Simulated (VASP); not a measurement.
Here is a VASP 6.6.1 calculation.

Contents of INCAR:

```
PREC = Accurate ; ENCUT = 750
EDIFF = 1E-6 ; ISMEAR = 0
SIGMA = 0.02 ; LREAL = False
LASPH = True ; NELM = 200
ALGO = Normal ; ISIF = 2
LWAVE = False ; LCHARG = False
GGA = PE ; NBANDS = 28
GGA_COMPAT = False ; LMAXMIX = 6
```

File KPOINTS:

```
regular mesh
0
Gamma
  8 8 4
```

File POSCAR:

```
LiTbH4
1.0
    3.4324996940      0.0003699406     -0.0001990592
   -0.0001195154      3.4384426504     -0.0010545828
   -0.0200848198     -0.1310564021     10.2132777613
Li Tb H
2 2 8
Direct
    0.4829168777      0.0539700884      0.9680343690
    0.5048008888      0.0354041741      0.4676605264
    0.9979258812      0.5891458875      0.1982998917
    0.0031760107      0.5843305533      0.6990725257
    0.9964431719      0.6261690799      0.4079868685
    0.0145756415      0.6101933984      0.9088176830
    0.9952553342      0.0849525211      0.0820135493
    0.0030258696      0.0811836834      0.5828006459
    0.4983689407      0.0918311566      0.2602094616
    0.5035342835      0.0870595156      0.7609278499
    0.4980303200      0.5813506247      0.0818358798
    0.5019467802      0.5744093170      0.5823407496
```

Potentials or basis: VASP PAW PBE potentials, release 64 (Li_sv, Tb_3, H), 4f in core.

Run with:

```console
$ cat potpaw_PBE.64/Li_sv/POTCAR potpaw_PBE.64/Tb_3/POTCAR potpaw_PBE.64/H/POTCAR > POTCAR
$ mpirun -np 1 vasp_std > vasp.out
```

Q: What does it give for the largest force?

A: 0.035 eV/Å.

Q: Predict the band gap on the k mesh.

A: 2.52 eV.

Q: Predict the pressure.

A: 0.2 GPa.

Forces in eV/Å, atoms in the order of the input:
```
Li  -0.002 -0.001 -0.003
Li   0.000 -0.001 -0.004
Tb   0.001  0.000  0.035
Tb  -0.001  0.000  0.028
H   -0.001  0.004  0.027
H    0.003  0.003  0.029
H    0.000 -0.003 -0.027
H    0.000 -0.003 -0.024
H    0.000  0.000 -0.004
H    0.000  0.000 -0.004
H    0.000  0.001 -0.028
H    0.000  0.001 -0.025
```

Caveat: spin-orbit coupling is left out, which moves the levels of the heavy elements; the 4f electrons are frozen in the core, so they carry no moment and show no levels. Spin polarisation is off, so any magnetic state and its effect on volume and gap are missing.

Cost: the PBE single point behind this (12 atoms in its input) took 17 min on one MPI rank of Intel Xeon 8259CL. The host was shared with other jobs.
